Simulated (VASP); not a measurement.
# Mo2H3 (R32) in VASP: notebook

Runs on Mo2H3. Level: PBE. Tasks: single point, relaxation of cell and atoms.

Everything below comes from runs of VASP 6.6.1. Logs are shortened: lines on timing, memory, paths and dates and some standing lists are left out, and cuts for length are marked.

## 1. The cell of the first run

Symmetry: R32, No. 155, trigonal system. The conventional cell has a = 4.842 Å, b = 4.842 Å, c = 5.904 Å, α = 90.00°, β = 90.00°, γ = 120.00°. Within 2.5 Å of H (site symmetry 2) lie 4 Mo at 1.90 to 1.93 Å and 4 H at 2.08 to 2.11 Å. Mo (site symmetry 3) has 6 H at 1.90 to 1.93 Å within 2.5 Å.

The cell was generated, and may not be a known phase.

## 2. Single point, PBE

File INCAR:

```
SYSTEM = Mo2H3
ALGO = Normal
EDIFF = 1E-6
ENCUT = 520
GGA = PE
ISIF = 2
ISMEAR = 0
LASPH = .TRUE.
LCHARG = .FALSE.
LREAL = .FALSE.
LWAVE = .FALSE.
NBANDS = 24
NELM = 60
PREC = Accurate
SIGMA = 0.1
```

File KPOINTS:

```
k-points
0
G
  12 12 12
  0 0 0
```

File POSCAR:

```
Mo2H3
1.0
    2.4208159824      1.3976587591      1.9680596902
   -2.4208159824      1.3976587591      1.9680596902
    0.0000000000     -2.7953175182      1.9680596902
H Mo
3 2
Direct
    0.5000000000      0.2482956179      0.7517043821
    0.7517043821      0.5000000000      0.2482956179
    0.2482956179      0.7517043821      0.5000000000
    0.2465575026      0.2465575026      0.2465575026
    0.7534424974      0.7534424974      0.7534424974
```

Potentials or basis: VASP PAW PBE potentials, release 64 (H, Mo_sv).

Started as:

```
cat potpaw_PBE.64/H/POTCAR potpaw_PBE.64/Mo_sv/POTCAR > POTCAR
mpirun -np 1 vasp_std > vasp.out
```

OUTCAR:

```text
SYSTEM = Mo2H3
   EDIFF = 1E-6
   ENCUT = 520
   GGA = PE
   ISIF = 2
   ISMEAR = 0
   LASPH = .TRUE.
   LREAL = .FALSE.
   NELM = 60
   PREC = Accurate

 ion  position               nearest neighbor table
   1  0.500  0.248  0.752-   5 1.90   4 1.90   5 1.93   4 1.93
   2  0.752  0.500  0.248-   4 1.90   5 1.90   5 1.93   4 1.93
   3  0.248  0.752  0.500-   4 1.90   5 1.90   5 1.93   4 1.93
   4  0.247  0.247  0.247-   2 1.90   3 1.90   1 1.90   3 1.93   1 1.93   2 1.93   5 2.91   5 2.95
                             5 2.95   5 2.95   5 2.98   5 2.98   5 2.98   5 2.99
   5  0.753  0.753  0.753-   1 1.90   3 1.90   2 1.90   3 1.93   1 1.93   2 1.93   4 2.91   4 2.95
                             4 2.95   4 2.95   4 2.98   4 2.98   4 2.98   4 2.99

  LATTYP: Found a trigonal (rhomboedric) cell.
 ALAT       =     3.4186340798
 COS(alpha) =    -0.0028784889

  Lattice vectors:

 A1 = (   2.4208159824,   1.3976587591,   1.9680596902)
 A2 = (  -2.4208159824,   1.3976587591,   1.9680596902)
 A3 = (   0.0000000000,  -2.7953175182,   1.9680596902)

Analysis of symmetry for initial positions (statically):
=====================================================================
 Subroutine PRICEL returns:
 Original cell was already a primitive cell.

 Routine SETGRP: Setting up the symmetry group for a
 trigonal (rhombohedral) supercell.

 Subroutine GETGRP returns: Found  6 space group operations
 (whereof  6 operations were pure point group operations)
 out of a pool of 12 trial point group operations.

The static configuration has the point symmetry D_3 .

Analysis of symmetry for dynamics (positions and initial velocities):
=====================================================================
 Subroutine PRICEL returns:
 Original cell was already a primitive cell.

 Routine SETGRP: Setting up the symmetry group for a
 trigonal (rhombohedral) supercell.

 Subroutine GETGRP returns: Found  6 space group operations
 (whereof  6 operations were pure point group operations)
 out of a pool of 12 trial point group operations.

The dynamic configuration has the point symmetry D_3 .

 Subroutine INISYM returns: Found  6 space group operations
 (whereof  6 operations are pure point group operations),
 and found     1 'primitive' translations

----------------------------------------------------------------------------------------

                                     Primitive cell

  volume of cell :      39.9533

[... 97 lines left out ...]
   NSW    =      0    number of steps for IOM
   IBRION =     -1    ionic relax: 0-MD 1-quasi-New 2-CG
   NFREE  =      0    steps in history (QN), initial steepest desc. (CG)
   ISIF   =      2    stress and relaxation
   ISYM   =      2    0-nonsym 1-usesym 2-fastsym
   POTIM  = 0.5000    time-step for ionic-motion
   TEBEG  =    0.0;   TEEND  =   0.0 temperature during run
   PSTRESS=    0.0 pullay stress
   NELECT =      31.0000    total number of electrons
   NUPDOWN=      -1.0000    fix difference up-down
   EMIN   =  10.00;   EMAX   =-10.00  energy-range for DOS
   EFERMI =   0.00;   METHOD = LEGACY
   ISMEAR =     0;   SIGMA  =   0.10  broadening in eV -4-tet -1-fermi 0-gaus
   EFERMI_NEDOS =   21; number of points for ismear=-14 and -15
   IALGO  =     38    algorithm
   IMIX   =      4    mixing-type and parameters
     AMIX     =   0.40;   BMIX     =  1.00
     AMIX_MAG =   1.60;   BMIX_MAG =  1.00
  volume/ion in A,a.u.               =       7.99        53.92
  Fermi-wavevector in a.u.,A,eV,Ry     =   1.504335  2.842781 30.790311  2.263024
  Thomas-Fermi vector in A             =   2.615328
   LORBIT       =      0    0 simple, 1 ext, 2 COOP (PROOUT), +10 PAW based schemes
   GGA     = PE    functional components
   LHFCALC =     F    Hartree Fock is set to
   AEXX    =    0.0000 exact exchange contribution
   IVDW    =     0    specifies the selected vdW correction
   LEPSILON=     F    determine dielectric tensor
   LRPA    =     F    only Hartree local field effects (RPA)
 non-spin polarized calculation
 Gauss-broadening in eV      SIGMA  =   0.10
  energy-cutoff  :      520.00
  volume of cell :       39.95
 maximum number of plane-waves:      1100
 NGX is ok and might be reduce to    28

 number of electron      30.9999998 magnetization

 Free energy of the ion-electron system (eV)
  ---------------------------------------------------
  ext. energy  EPLUGINS =         0.00000000
  ---------------------------------------------------
  free energy    TOTEN  =       -30.57837095 eV

  energy without entropy =      -30.56501772  energy(sigma->0) =      -30.57169433

 E-fermi :  10.8219     XC(G=0): -12.7928

 val. band max:       10.8130454200   @ k =   0.4167   0.0833   0.0833
 cond. band min:      10.8243711731   @ k =   0.2500   0.0833   0.0833
 fundamental gap:      0.0113257531
 Fermi energy:        10.8219051435

 k-point     1 :       0.0000    0.0000    0.0000
  band No.  band energies     occupation
      1     -50.6778      2.00000
      2     -50.4946      2.00000
      3     -24.9236      2.00000
      4     -24.8965      2.00000
      5     -24.8965      2.00000
      6     -24.4149      2.00000
[... 637 lines left out ...]
     23      20.5563      0.00000
     24      21.7952      0.00000

 [... further k-points ...]

------------------------ aborting loop because EDIFF is reached ----------------------------------------

  FORCE on cell =-STRESS in cart. coord.  units (eV):
  Direction    XX          YY          ZZ          XY          YZ          ZX
  --------------------------------------------------------------------------------------
  -------------------------------------------------------------------------------------
  Total        0.0485207      0.0485207      0.0432175      0.0000000      0.0000000      0.0000000
  in kB        1.9457399      1.9457399      1.7330751      0.0000000      0.0000000      0.0000000
  external PRESSURE =       1.8748517 kB  Pullay stress =       0.0000000 kB

 VOLUME and BASIS-vectors are now :
 -----------------------------------------------------------------------------
  energy-cutoff  :      520.00
  volume of cell :       39.95
      direct lattice vectors                 reciprocal lattice vectors
     2.420815982  1.397658759  1.968059690     0.206541928  0.119247038  0.169371557
    -2.420815982  1.397658759  1.968059690    -0.206541928  0.119247038  0.169371557
     0.000000000 -2.795317518  1.968059690     0.000000000 -0.238494075  0.169371557

 POSITION                                       TOTAL-FORCE (eV/Angst)
 -----------------------------------------------------------------------------------
      0.60933     -1.05539      2.95209        -0.000779      0.001349      0.000000
      0.60933      1.05539      2.95209        -0.000779     -0.001349      0.000000
     -1.21866      0.00000      2.95209         0.001558     -0.000000      0.000000
      0.00000      0.00000      1.45572         0.000000     -0.000000     -0.003651
      0.00000      0.00000      4.44846         0.000000     -0.000000      0.003651
 -----------------------------------------------------------------------------------
    total drift:                               -0.000000     -0.000000      0.000000

  FREE ENERGIE OF THE ION-ELECTRON SYSTEM (eV)
  ---------------------------------------------------
  free  energy   TOTEN  =       -30.5783709468 eV

  energy  without entropy=      -30.5650177180  energy(sigma->0) =      -30.57169433
```

stdout:

```text
POSCAR found type information on POSCAR H Mo
 POSCAR found :  2 types and       5 ions
 scaLAPACK will be used
 LDA part: xc-table for (Slater+PW92), standard interpolation
 POSCAR, INCAR and KPOINTS ok, starting setup
 FFT: planning ... GRIDC
 FFT: planning ... GRID_SOFT
 FFT: planning ... GRID
 WAVECAR not read
 entering main loop
```

It took 57 s on 1 thread of AMD EPYC 9R45 (Zen 5), shared host; peak memory 0.24 GiB.

What came out:

* Free energy: -30.5784 eV
* Pressure: 0.2 GPa
* Largest force: 0.004 eV/Å
* Band gap on the k mesh: zero (an odd number of electrons rules out a gap without spin polarisation)

Forces in eV/Å, atoms in the order of the input:
```
H   -0.001  0.001  0.000
H   -0.001 -0.001  0.000
H    0.002  0.000  0.000
Mo   0.000  0.000 -0.004
Mo   0.000  0.000  0.004
```

Caveat: an odd number of electrons without spin polarisation forces a metal; a magnetic or distorted state may lie lower.

## 3. Relaxation of cell and atoms, PBE

File INCAR:

```
PREC     = Accurate       # precision mode
ENCUT    = 600            # plane-wave cutoff, eV
EDIFF    = 1E-6           # SCF threshold, eV
ISMEAR   = 0              # smearing method
SIGMA    = 0.1            # smearing width, eV
LREAL    = F              # projectors in reciprocal space
LASPH    = T              # aspherical terms in the spheres
NELM     = 80             # most SCF steps
ALGO     = Normal         # electronic algorithm
ISIF     = 3              # what is computed and relaxed
LWAVE    = F              # write WAVECAR
LCHARG   = F              # write CHGCAR
GGA      = PE             # functional
IBRION   = 2              # ionic algorithm
NSW      = 100            # ionic steps
EDIFFG   = -0.01          # ionic threshold
```

File KPOINTS:

```
Automatic mesh
0
Gamma
  12 12 12
```

File POSCAR:

```
Mo2H3
1.0
    2.4220232212      1.3983557587      1.9638958430
   -2.4220232212      1.3983557587      1.9638958430
    0.0000000000     -2.7967115175      1.9638958430
H Mo
3 2
Direct
    0.5000000000      0.2498926664      0.7501073336
    0.7501073336      0.5000000000      0.2498926664
    0.2498926664      0.7501073336      0.5000000000
    0.2446564191      0.2446564191      0.2446564191
    0.7553435809      0.7553435809      0.7553435809
```

Potentials or basis: VASP PAW PBE potentials, release 64 (H, Mo_sv).

Started as:

```
cat potpaw_PBE.64/H/POTCAR potpaw_PBE.64/Mo_sv/POTCAR > POTCAR
mpirun -np 1 vasp_std > vasp.out
```

Wall time 4.2 min (1 thread of AMD EPYC 9R45 (Zen 5), shared host); peak memory 0.25 GiB.

The run converged. Its results:

- Free energy: -30.5803 eV
- Relaxed volume: 8.00 Å³/atom
- Relaxed cell: a = 3.420 Å, b = 3.420 Å, c = 3.420 Å, α = 90.14°, β = 90.14°, γ = 90.14°
- Space group after relaxing (to 0.1 Å): R32 (No. 155)
- Energy gained by relaxing: 0.2 meV/atom
- Ionic steps: 8
- Pressure after relaxing: 0.1 GPa
- Largest force after relaxing: 0.009 eV/Å
- Band gap on the k mesh: zero (an odd number of electrons rules out a gap without spin polarisation)

Forces in eV/Å, atoms in the order of the input:
```
H    0.005 -0.008  0.000
H    0.005  0.008  0.000
H   -0.009  0.000  0.000
Mo   0.000  0.000 -0.001
Mo   0.000  0.000  0.001
```

Stress tensor (GPa, compression positive):
```
 0.09  0.00  0.00
 0.00  0.09  0.00
 0.00  0.00 -0.02
```

Step by step:
| step | energy change (eV) | largest force (eV/Å) | pressure (GPa) | volume (Å³) |
| --- | --- | --- | --- | --- |
| 1 | 0.0000 | 0.0565 | 0.18 | 39.91 |
| 2 | -0.0004 | 0.0411 | -0.02 | 39.96 |
| 3 | -0.0007 | 0.0176 | -0.40 | 40.05 |
| 4 | -0.0009 | 0.0124 | 0.14 | 39.96 |
| 5 | -0.0009 | 0.0131 | 0.10 | 39.98 |
| 6 | -0.0009 | 0.0133 | 0.04 | 39.98 |
| 7 | -0.0009 | 0.0132 | 0.05 | 39.98 |
| 8 | -0.0009 | 0.0093 | 0.05 | 39.98 |

Final structure:
```
H Mo
1.0
     2.42083    1.39766    1.96957
    -2.42083    1.39766    1.96957
     0.00000   -2.79533    1.96957
H Mo
3 2
Direct
  0.50000 0.24885 0.75115
  0.75115 0.50000 0.24885
  0.24885 0.75115 0.50000
  0.24641 0.24641 0.24641
  0.75359 0.75359 0.75359
```

Levels at points of the mesh, in eV from the Fermi level:
| k point | band 14 | band 15 | band 16 | band 17 | band 18 | band 19 |
| --- | --- | --- | --- | --- | --- | --- |
| (0.00, 0.00, 0.00) | -1.88 | -0.02 | -0.02 | 2.10 | 2.10 | 2.18 |
| (0.50, 0.00, 0.00) | -1.75 | -1.49 | -1.42 | -0.18 | -0.10 | 0.98 |
| (0.50, 0.50, 0.00) | -2.02 | 0.27 | 0.30 | 0.73 | 0.85 | 2.69 |
| (0.50, 0.50, 0.50) | -2.85 | 0.93 | 0.93 | 0.94 | 0.94 | 4.88 |

Caveat: an odd number of electrons without spin polarisation forces a metal; a magnetic or distorted state may lie lower.
